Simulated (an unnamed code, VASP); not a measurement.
**Two plane-wave programs on YLuN2**

```
CELL_PARAMETERS angstrom
3.33944 0.00000 0.00000
0.00000 3.33944 0.00000
0.00000 0.00000 4.72047
ATOMIC_POSITIONS crystal
Y 0.00000 0.00000 0.00000
N 0.00000 0.00000 0.50000
N 0.50000 0.50000 0.00000
Lu 0.50000 0.50000 0.50000
```

Alike in both runs: task single point; functional r2SCAN; k mesh 6 × 6 × 4; occupations fermi-dirac, width 0.02 eV; no spin polarisation.

```csv
,VASP,unnamed code
version,VASP 6.6.1,unnamed code
potentials or method,"VASP PAW PBE potentials, release 64 (Y_sv, N, Lu)","plane waves, PAW"
plane-wave cutoff (eV),520,500
valence electrons in the cell,46,46
```

The unnamed code gave:

| Quantity | Value |
| --- | --- |
| pressure (GPa) | 12.5 |

Task: What did VASP give for the same quantities?

Result: Pressure (GPa): 13.4.

VASP's potentials were made for PBE, not for r2SCAN. The functional is the same, so the differences come from potentials, cutoffs and numerics.

Neither program's run includes spin-orbit coupling.

Time and hardware:

- unnamed code: 5 s of wall time on 2 threads of an Arm Neoverse V1, started by `dft run input.yaml --threads 2 --pin off --max-ram 2764MiB --backend cpu --events-out ev --progress --plain --runs-dir out`.

Each time is that of a single run on a host shared with other jobs, which can slow it. A time includes anything else that the run computed. The unnamed code was a development build. These times show the scale of the cost.
